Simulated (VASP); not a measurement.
# Al9O in VASP: notebook

Al9O is run at these levels: PBE; tasks: relaxation of the atoms.

Everything below comes from runs of VASP 6.6.1. Logs are shortened: lines on timing, memory, paths and dates and some standing lists are left out, and cuts for length are marked.

**1. The cell of the first run**

The cell holds a slab with vacuum, 10 atoms: a = 2.854 Å, b = 9.806 Å, c = 20.290 Å, α = 90.00°, β = 90.00°, γ = 98.37°.

**2. Relaxation of the atoms, PBE**

The input, INCAR:

```
ALGO     = Normal         # electronic algorithm
DIPOL    = 0.5 0.5 0.330
EDIFF    = 1E-7           # SCF threshold, eV
EDIFFG   = -0.025         # ionic threshold
ENCUT    = 520            # plane-wave cutoff, eV
GGA      = PE             # functional
GGA_COMPAT= F            
IBRION   = 2              # ionic algorithm
IDIPOL   = 3            
ISIF     = 2              # what is computed and relaxed
ISMEAR   = 0              # smearing method
LASPH    = T              # aspherical terms in the spheres
LCHARG   = F              # write CHGCAR
LDIPOL   = T            
LREAL    = F              # projectors in reciprocal space
LWAVE    = F              # write WAVECAR
NELM     = 120            # most SCF steps
NELMDL   = -8           
NELMIN   = 4            
NSW      = 36             # ionic steps
PREC     = Accurate       # precision mode
SIGMA    = 0.1            # smearing width, eV
```

The input, KPOINTS:

```
k-points
0
Gamma
  9 3 1
```

The input, POSCAR:

```
Al9O
1.0
    2.8535431553      0.0000000000      0.0000000000
   -1.4267715776      9.7014842380      0.0000000000
    0.0000000000      0.0000000000     20.2903703519
Al O
9 1
Selective dynamics
Direct
    0.5324432082      0.0648864163      0.1971378506  F F F
    0.6709612116      0.3419224231      0.2462112388  F F F
    0.2986648122      0.5973296244      0.2560259164  F F F
    0.9263684129      0.8527368258      0.2658405940  F F F
    0.0639544186      0.1277109169      0.3154271774  F F F
    0.1995835202      0.4042231294      0.3707799915  F F F
    0.8288001075      0.6596656514      0.3785021758  F F F
    0.4526153831      0.9110819252      0.3874246337  F F F
    0.5924854486      0.1814072004      0.4332286794  F F F
    0.5924854486      0.6814072004      0.4531086609  F F T
```

Potentials or basis: VASP PAW PBE potentials, release 64 (Al, O).

The run is started by

```console
$ cat potpaw_PBE.64/Al/POTCAR potpaw_PBE.64/O/POTCAR > POTCAR
$ mpirun -np 1 vasp_std > vasp.out
```

OUTCAR:

```text
EDIFF = 1E-7
   EDIFFG = -0.025
   ENCUT = 520
   GGA = PE
   IBRION = 2
   ISIF = 2
   ISMEAR = 0
   LASPH = T
   LREAL = F
   NELM = 120
   NELMDL = -8
   NELMIN = 4
   NSW = 36
   PREC = Accurate

 ion  position               nearest neighbor table
   1  0.532  0.065  0.197-   5 2.86   5 2.86   4 2.87   4 2.87   2 2.87
   2  0.671  0.342  0.246-   3 2.87   3 2.87   1 2.87   5 2.89   5 2.89   6 2.96   6 2.97
   3  0.299  0.597  0.256-   2 2.87   2 2.87   4 2.87   4 2.87   7 2.93   7 2.93   6 2.99
   4  0.926  0.853  0.266-   5 2.85   1 2.87   1 2.87   3 2.87   3 2.87   8 2.90   8 2.91   7 2.96

   5  0.064  0.128  0.315-   9 2.83   9 2.83   4 2.85   1 2.86   1 2.86   2 2.89   2 2.89   6 2.91
                             8 2.93   8 2.93
   6  0.200  0.404  0.371-   7 2.86   7 2.87   9 2.88   9 2.89   5 2.91   2 2.96   2 2.97   3 2.99

   7  0.829  0.660  0.379-  10 1.68  10 2.64   8 2.83   8 2.83   6 2.86   6 2.87   3 2.93   3 2.93
                             4 2.96
   8  0.453  0.911  0.387-   9 2.78   7 2.83   7 2.83   4 2.90   4 2.91   5 2.93   5 2.93
   9  0.592  0.181  0.433-   8 2.78   5 2.83   5 2.83   6 2.88   6 2.89
  10  0.592  0.681  0.453-   7 1.68   7 2.64

  LATTYP: Found a base centered orthorhombic cell.
 ALAT       =     2.8535431553
 B/A-ratio  =     6.7996057603
 C/A-ratio  =     7.1105882223

  Lattice vectors:

 A1 = (   1.4267715776,  -9.7014842380,   0.0000000000)
 A2 = (   1.4267715777,   9.7014842380,   0.0000000000)
 A3 = (   0.0000000000,   0.0000000000,  20.2903703519)

Analysis of symmetry for initial positions (statically):
=====================================================================
 Subroutine PRICEL returns:
 Original cell was already a primitive cell.

 Routine SETGRP: Setting up the symmetry group for a
 base centered orthorhombic supercell.

 Subroutine GETGRP returns: Found  1 space group operations
 (whereof  1 operations were pure point group operations)
 out of a pool of  8 trial point group operations.

The static configuration has the point symmetry C_1 .

Analysis of symmetry for dynamics (positions and initial velocities):
=====================================================================
 Subroutine PRICEL returns:
 Original cell was already a primitive cell.

 Routine SETGRP: Setting up the symmetry group for a
 base centered orthorhombic supercell.

 Subroutine GETGRP returns: Found  1 space group operations
 (whereof  1 operations were pure point group operations)
 out of a pool of  8 trial point group operations.

The dynamic configuration has the point symmetry C_1 .

Analysis of constrained symmetry for selective dynamics:
=====================================================================
 Subroutine PRICEL returns:
 Original cell was already a primitive cell.

 Routine SETGRP: Setting up the symmetry group for a
 base centered orthorhombic supercell.

 Subroutine GETGRP returns: Found  1 space group operations
 (whereof  1 operations were pure point group operations)
 out of a pool of  8 trial point group operations.

The constrained configuration has the point symmetry C_1 .

 Subroutine INISYM returns: Found  1 space group operations
 (whereof  1 operations are pure point group operations),
 and found     1 'primitive' translations

----------------------------------------------------------------------------------------

                                     Primitive cell

  volume of cell :     561.7106

  direct lattice vectors                    reciprocal lattice vectors
     2.853543155  0.000000000  0.000000000     0.350441520  0.051538506  0.000000000
    -1.426771578  9.701484238  0.000000000     0.000000000  0.103077011  0.000000000
     0.000000000  0.000000000 20.290370352     0.000000000  0.000000000  0.049284463

  length of vectors
     2.853543155  9.805838748 20.290370352     0.354211062  0.103077011  0.049284463

  position of ions in fractional coordinates (direct lattice)
     0.532443208  0.064886416  0.197137851
     0.670961212  0.341922423  0.246211239
     0.298664812  0.597329624  0.256025916
     0.926368413  0.852736826  0.265840594
     0.063954419  0.127710917  0.315427177
     0.199583520  0.404223129  0.370779992
     0.828800108  0.659665651  0.378502176
     0.452615383  0.911081925  0.387424634
     0.592485449  0.181407200  0.433228679
     0.592485449  0.681407200  0.453108661
[... 58 lines left out ...]
 ===========================================

 Found     14 irreducible k-points:

 Following reciprocal coordinates:
            Coordinates               Weight
  0.000000  0.000000  0.000000      1.000000
  0.111111 -0.000000  0.000000      2.000000
  0.222222 -0.000000  0.000000      2.000000
  0.333333 -0.000000  0.000000      2.000000
  0.444444 -0.000000  0.000000      2.000000
  0.000000  0.333333  0.000000      2.000000
  0.111111  0.333333  0.000000      2.000000
  0.222222  0.333333  0.000000      2.000000
  0.333333  0.333333  0.000000      2.000000
  0.444444  0.333333  0.000000      2.000000
 -0.444444  0.333333  0.000000      2.000000
 -0.333333  0.333333  0.000000      2.000000
 -0.222222  0.333333  0.000000      2.000000
 -0.111111  0.333333  0.000000      2.000000
   k-points           NKPTS =     14   k-points in BZ     NKDIM =     14   number of bands    NBANDS=     22
   number of dos      NEDOS =    301   number of ions     NIONS =     10
   total plane-waves  NPLWV = 307200
   dimension x,y,z NGX =    24 NGY =   80 NGZ =  160
   dimension x,y,z NGXF=    48 NGYF=  160 NGZF=  320
   ions per type =               9   1
   NGX,Y,Z   is equivalent  to a cutoff of  13.98, 13.56, 13.11 a.u.
   NGXF,Y,Z  is equivalent  to a cutoff of  27.96, 27.13, 26.22 a.u.
 SYSTEM =  unknown system
   PREC   = accura    normal or accurate (medium, high low for compatibility)
   ISTART =      0    job   : 0-new  1-cont  2-samecut
   ICHARG =      2    charge: 1-file 2-atom 10-const
   ISPIN  =      1    spin polarized calculation?
   LNONCOLLINEAR =      F non collinear calculations
   LSORBIT =      F    spin-orbit coupling
   LASPH  =      T    aspherical Exc in radial PAW
   ENCUT  =  520.0 eV  38.22 Ry    6.18 a.u.   5.31 18.23 37.73*2*pi/ulx,y,z
   NELM   =    120;   NELMIN=  4; NELMDL= -8     # of ELM steps
   EDIFF  = 0.1E-06   stopping-criterion for ELM
   LREAL  =      F    real-space projection
   EDIFFG = -.3E-01   stopping-criterion for IOM
   NSW    =     36    number of steps for IOM
   IBRION =      2    ionic relax: 0-MD 1-quasi-New 2-CG
   NFREE  =      1    steps in history (QN), initial steepest desc. (CG)
   ISIF   =      2    stress and relaxation
   ISYM   =      2    0-nonsym 1-usesym 2-fastsym
   POTIM  = 0.5000    time-step for ionic-motion
   TEBEG  =    0.0;   TEEND  =   0.0 temperature during run
   PSTRESS=    0.0 pullay stress
   NELECT =      33.0000    total number of electrons
   NUPDOWN=      -1.0000    fix difference up-down
   EMIN   =  10.00;   EMAX   =-10.00  energy-range for DOS
   EFERMI =   0.00;   METHOD = LEGACY
   ISMEAR =     0;   SIGMA  =   0.10  broadening in eV -4-tet -1-fermi 0-gaus
   EFERMI_NEDOS =   21; number of points for ismear=-14 and -15
   IALGO  =     38    algorithm
   IMIX   =      4    mixing-type and parameters
     AMIX     =   0.40;   BMIX     =  1.00
     AMIX_MAG =   1.60;   BMIX_MAG =  1.00
  volume/ion in A,a.u.               =      56.17       379.06
  Fermi-wavevector in a.u.,A,eV,Ry     =   0.636417  1.202654  5.510726  0.405027
  Thomas-Fermi vector in A             =   1.701081
   LORBIT       =      0    0 simple, 1 ext, 2 COOP (PROOUT), +10 PAW based schemes
   GGA     = PE    functional components
   LHFCALC =     F    Hartree Fock is set to
   AEXX    =    0.0000 exact exchange contribution
   IVDW    =     0    specifies the selected vdW correction
   LEPSILON=     F    determine dielectric tensor
   LRPA    =     F    only Hartree local field effects (RPA)
 conjugate gradient relaxation of ions
 non-spin polarized calculation
 Gauss-broadening in eV      SIGMA  =   0.10
  energy-cutoff  :      520.00
  volume of cell :      561.71
 maximum number of plane-waves:     15170
 NGX is ok and might be reduce to    24

 dipolmoment           0.000000      0.000000     -0.000233 electrons x Angstroem

--------------------------------------- Ionic step        1  -------------------------------------------

 number of electron      33.0000000 magnetization

 Free energy of the ion-electron system (eV)
  ---------------------------------------------------
  ext. energy  EPLUGINS =         0.00000000
  ---------------------------------------------------
  free energy    TOTEN  =       -37.21667819 eV

  energy without entropy =      -37.19233138  energy(sigma->0) =      -37.20450478

------------------------ aborting loop because EDIFF is reached ----------------------------------------

  FORCE on cell =-STRESS in cart. coord.  units (eV):
  Direction    XX          YY          ZZ          XY          YZ          ZX
  --------------------------------------------------------------------------------------
  -------------------------------------------------------------------------------------
  Total       -4.9751357     -5.7534236     -1.2681951      1.4279751      1.2226697     -2.0489998
  in kB      -14.1906702    -16.4105952     -3.6172962      4.0730396      3.4874432     -5.8443995
  external PRESSURE =     -11.4061872 kB  Pullay stress =       0.0000000 kB
[... 75 lines left out ...]
--------------------------------------- Ionic step        3  -------------------------------------------

 number of electron      32.9999994 magnetization

 dipolmoment           0.000000      0.000000      0.210167 electrons x Angstroem

 Free energy of the ion-electron system (eV)
  ---------------------------------------------------
  ext. energy  EPLUGINS =         0.00000000
  ---------------------------------------------------
  free energy    TOTEN  =       -37.23141457 eV

  energy without entropy =      -37.20662814  energy(sigma->0) =      -37.21902136

 E-fermi :  -1.3138     XC(G=0):  -3.7947

 val. band max:       -1.3138288118   @ k =   0.4444   0.3333   0.0000
 cond. band min:      -1.2912710819   @ k =   0.0000   0.3333   0.0000
 fundamental gap:      0.0225577300
 Fermi energy:        -1.3137716424

 k-point     1 :       0.0000    0.0000    0.0000
  band No.  band energies     occupation
      1     -18.5854      2.00000
      2     -11.3007      2.00000
      3      -9.7145      2.00000
      4      -9.6773      2.00000
      5      -8.9935      2.00000
      6      -7.2661      2.00000
[... 339 lines left out ...]
     21       0.8320      0.00000
     22       1.6652      0.00000

------------------------ aborting loop because EDIFF is reached ----------------------------------------

 vacuum level on the upper side and lower side of the slab       (xc-potential included)         0.623        -0.729

  FORCE on cell =-STRESS in cart. coord.  units (eV):
  Direction    XX          YY          ZZ          XY          YZ          ZX
  --------------------------------------------------------------------------------------
  -------------------------------------------------------------------------------------
  Total       -4.7809908     -5.6270090      0.0151475      1.3536865      1.3923773     -2.6207552
  in kB      -13.6369073    -16.0500204      0.0432055      3.8611447      3.9715033     -7.4752278
  external PRESSURE =      -9.8812408 kB  Pullay stress =       0.0000000 kB
[... 25 lines left out ...]
  FREE ENERGIE OF THE ION-ELECTRON SYSTEM (eV)
  ---------------------------------------------------
  free  energy   TOTEN  =       -37.2314145705 eV

  energy  without entropy=      -37.2066281407  energy(sigma->0) =      -37.21902136

 reached required accuracy - stopping structural energy minimisation

 vacuum level on the upper side and lower side of the slab         4.211         2.825
```

Wall time 23 min (1 thread of Oxide Virtual Turin-like, shared host); peak memory 0.72 GiB.

Results:

* Free energy: -37.2314 eV
* Energy gained by relaxing: 1.5 meV/atom
* Ionic steps: 3
* Band gap on the k mesh: zero (an odd number of electrons rules out a gap without spin polarisation)

The path:
| step | energy change (eV) | largest force on free atoms (eV/Å) | pressure (GPa) |
| --- | --- | --- | --- |
| 1 | 0.0000 | 0.8443 | -1.14 |
| 2 | -0.0141 | 0.1821 | -0.96 |
| 3 | -0.0147 | 0.0000 | -0.99 |

Final structure:
```
Al O
1.0
     2.85354    0.00000    0.00000
    -1.42677    9.70148    0.00000
     0.00000    0.00000   20.29037
Al O
9 1
Cartesian
  1.4268 0.6295 4.0000
  1.4268 3.3172 4.9957
  0.0000 5.7950 5.1949
  1.4268 8.2728 5.3940
  0.0003 1.2390 6.4001
  -0.0072 3.9216 7.5233
  1.4238 6.3997 7.6799
  -0.0083 8.8388 7.8610
  1.4319 1.7599 8.7904
  0.7185 6.6107 9.1597
```

Levels at points of the mesh, in eV from the Fermi level:
| k point | band 12 | band 13 | band 14 | band 15 | band 16 | band 17 | band 18 | band 19 | band 20 | band 21 |
| --- | --- | --- | --- | --- | --- | --- | --- | --- | --- | --- |
| (0.00, 0.00, 0.00) | -2.53 | -1.93 | -1.62 | -1.25 | -0.76 | -0.22 | 0.33 | 1.31 | 2.08 | 2.81 |

**3. Relaxation of the atoms, PBE**

The input, INCAR:

```
  ALGO = Normal
  DIPOL = 0.5 0.5 0.336
  EDIFF = 1E-7
  EDIFFG = -0.025
  ENCUT = 520
  GGA = PE
  GGA_COMPAT = F
  IBRION = 2
  IDIPOL = 3
  ISIF = 2
  ISMEAR = 0
  LASPH = T
  LCHARG = F
  LDIPOL = T
  LREAL = F
  LWAVE = F
  NELM = 120
  NELMDL = -8
  NELMIN = 4
  NSW = 36
  PREC = Accurate
  SIGMA = 0.1
```

KPOINTS is that of step 2.

Edit POSCAR of step 2 so:

```diff
@@ -18,2 +18,2 @@
     0.5924854486      0.1814072004      0.4332286794  F F F
-    0.5924854486      0.6814072004      0.4531086609  F F T
+    0.8424854486      0.1814072004      0.5083072591  F F T
```

Potentials or basis: VASP PAW PBE potentials, release 64 (Al, O).

The run is started by

```console
$ cat potpaw_PBE.64/Al/POTCAR potpaw_PBE.64/O/POTCAR > POTCAR
$ mpirun -np 1 vasp_std > vasp.out
```

OUTCAR:

```text
EDIFF = 1E-7
   EDIFFG = -0.025
   ENCUT = 520
   GGA = PE
   IBRION = 2
   ISIF = 2
   ISMEAR = 0
   LASPH = T
   LREAL = F
   NELM = 120
   NELMDL = -8
   NELMIN = 4
   NSW = 36
   PREC = Accurate

 ion  position               nearest neighbor table
   1  0.532  0.065  0.197-   5 2.86   5 2.86   4 2.87   4 2.87   2 2.87
   2  0.671  0.342  0.246-   3 2.87   3 2.87   1 2.87   5 2.89   5 2.89   6 2.96   6 2.97
   3  0.299  0.597  0.256-   2 2.87   2 2.87   4 2.87   4 2.87   7 2.93   7 2.93   6 2.99
   4  0.926  0.853  0.266-   5 2.85   1 2.87   1 2.87   3 2.87   3 2.87   8 2.90   8 2.91   7 2.96

   5  0.064  0.128  0.315-   9 2.83   9 2.83   4 2.85   1 2.86   1 2.86   2 2.89   2 2.89   6 2.91
                             8 2.93   8 2.93
   6  0.200  0.404  0.371-   7 2.86   7 2.87   9 2.88   9 2.89   5 2.91   2 2.96   2 2.97   3 2.99

[... 335 lines left out ...]
 E-fermi :  -1.7413     XC(G=0):  -3.7995

 val. band max:       -1.8263388565   @ k =   0.4444   0.3333   0.0000
 cond. band min:      -1.6688601226   @ k =  -0.3333   0.3333   0.0000
 fundamental gap:      0.1574787339
 Fermi energy:        -1.7413480339

 k-point     1 :       0.0000    0.0000    0.0000
  band No.  band energies     occupation
      1     -18.2972      2.00000
      2     -11.7550      2.00000
      3     -10.2253      2.00000
      4     -10.0997      2.00000
      5      -9.3147      2.00000
      6      -7.6337      2.00000
[... 339 lines left out ...]
     21       0.5742      0.00000
     22       1.3041      0.00000

------------------------ aborting loop because EDIFF is reached ----------------------------------------

 vacuum level on the upper side and lower side of the slab       (xc-potential included)         1.336        -1.375

  FORCE on cell =-STRESS in cart. coord.  units (eV):
  Direction    XX          YY          ZZ          XY          YZ          ZX
  --------------------------------------------------------------------------------------
  -------------------------------------------------------------------------------------
  Total       -5.2949164     -4.9368600      0.6715638      1.0957757     -0.2698619      2.8820623
  in kB      -15.1027866    -14.0814959      1.9155136      3.1255010     -0.7697321      8.2205590
  external PRESSURE =      -9.0895897 kB  Pullay stress =       0.0000000 kB
[... 25 lines left out ...]
  FREE ENERGIE OF THE ION-ELECTRON SYSTEM (eV)
  ---------------------------------------------------
  free  energy   TOTEN  =       -37.0614034171 eV

  energy  without entropy=      -37.0451255033  energy(sigma->0) =      -37.05326446

 reached required accuracy - stopping structural energy minimisation

 vacuum level on the upper side and lower side of the slab         5.188         2.408
```

OSZICAR:

```text
N       E                     dE             d eps       ncg     rms          rms(c)
DAV:   1     0.171387628783E+03    0.17139E+03   -0.97215E+03   616   0.102E+03
DAV:   2    -0.876728174471E+01   -0.18015E+03   -0.17275E+03   892   0.188E+02
DAV:   3    -0.397844583781E+02   -0.31017E+02   -0.28969E+02   948   0.668E+01
[... 68 lines left out ...]
DAV:  12    -0.370614024633E+02   -0.86305E-06   -0.65487E-08   416   0.117E-03    0.415E-04
DAV:  13    -0.370614029760E+02   -0.51271E-06   -0.33785E-08   380   0.727E-04    0.283E-04
DAV:  14    -0.370614032374E+02   -0.26137E-06   -0.19093E-08   398   0.582E-04    0.121E-04
DAV:  15    -0.370614033520E+02   -0.11463E-06   -0.65005E-09   380   0.382E-04    0.926E-05
DAV:  16    -0.370614034171E+02   -0.65053E-07   -0.55981E-09   386   0.312E-04
   3 F= -.37061403E+02 E0= -.37053264E+02  d E =-.332124E-01
```

Run time: 18 min. Hardware: 1 thread of AMD EPYC 9755, shared host; peak memory 0.71 GiB.

Results:

| Item | Value |
| --- | --- |
| Free energy | -37.0614 eV |
| Energy gained by relaxing | 3.3 meV/atom |
| Ionic steps | 3 |
| Band gap on the k mesh | zero (an odd number of electrons rules out a gap without spin polarisation) |

Step by step:
| step | energy change (eV) | largest force on free atoms (eV/Å) | pressure (GPa) |
| --- | --- | --- | --- |
| 1 | 0.0000 | 1.2291 | -1.15 |
| 2 | -0.0324 | 0.2112 | -0.87 |
| 3 | -0.0332 | 0.0003 | -0.91 |

Final structure:
```
Al O
1.0
     2.85354    0.00000    0.00000
    -1.42677    9.70148    0.00000
     0.00000    0.00000   20.29037
Al O
9 1
Direct
  0.53244 0.06489 0.19714
  0.67096 0.34192 0.24621
  0.29866 0.59733 0.25603
  0.92637 0.85274 0.26584
  0.06395 0.12771 0.31543
  0.19958 0.40422 0.37078
  0.82880 0.65967 0.37850
  0.45262 0.91108 0.38742
  0.59249 0.18141 0.43323
  0.84249 0.18141 0.50576
```

(Continued in part 2 of 2.)

The gap in the log of VASP goes by the Fermi energy; the results here count the filled bands.